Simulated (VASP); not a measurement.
# PrAlF: single point with PBE

Crystal: PrAlF.

```
CELL_PARAMETERS angstrom
4.13727 0.00000 0.00000
0.00000 4.13727 0.00000
0.00000 0.00000 3.36405
ATOMIC_POSITIONS crystal
Pr 0.50000 0.50000 0.00000
Al 0.00000 0.00000 0.00000
F 0.50000 0.50000 0.50000
```

```
Program                : VASP 6.6.1
Task                   : single point
Functional             : PBE
Potentials or basis    : VASP PAW PBE potentials, release 64 (Pr, Al, F)
Cutoff                 : 520 eV
k mesh                 : 4 × 4 × 6
Occupations            : gaussian, width 0.1 eV
Spin                   : no spin polarisation
Dipole correction      : no
Further INCAR settings : ALGO = Normal; EDIFF = 1e-07; NBANDS = 18
```

```yaml
Pressure: 67.5 GPa
```

Stress tensor (GPa, compression positive):
```
 10.39   0.00   0.00
  0.00  10.39   0.00
  0.00   0.00 181.65
```

Levels at points of the mesh, in eV from the Fermi level:
| k point | band 9 | band 10 | band 11 | band 12 | band 13 | band 14 |
| --- | --- | --- | --- | --- | --- | --- |
| (0.00, 0.00, 0.00) | -4.45 | -0.93 | -0.02 | -0.02 | 0.27 | 0.33 |
| (0.50, 0.00, 0.00) | -4.39 | -3.02 | -0.84 | 0.15 | 0.30 | 0.31 |
| (0.50, 0.50, 0.00) | -4.33 | -0.29 | -0.29 | 0.25 | 0.33 | 0.33 |
| (0.00, 0.00, 0.50) | -4.00 | -2.27 | -0.01 | -0.01 | -0.01 | 0.17 |
| (0.50, 0.00, 0.50) | -2.16 | -1.11 | -0.94 | -0.17 | 0.07 | 0.09 |
| (0.50, 0.50, 0.50) | -3.48 | -1.06 | -0.16 | -0.16 | 0.22 | 0.32 |

Wall time 52 s on 1 thread of Intel Xeon 6975P-C, with other jobs on the host, peak memory 0.2 GiB.

Caveat: the k points lie up to 0.38 Å⁻¹ apart; spin-orbit coupling is left out, which moves the levels of the heavy elements; an odd number of electrons without spin polarisation forces a metal; a magnetic or distorted state may lie lower; the run has no spin polarisation; without U or exact exchange the f levels are misplaced, which can close gaps and shift moments and volumes. Spin polarisation is off, so any magnetic state and its effect on volume and gap are missing.
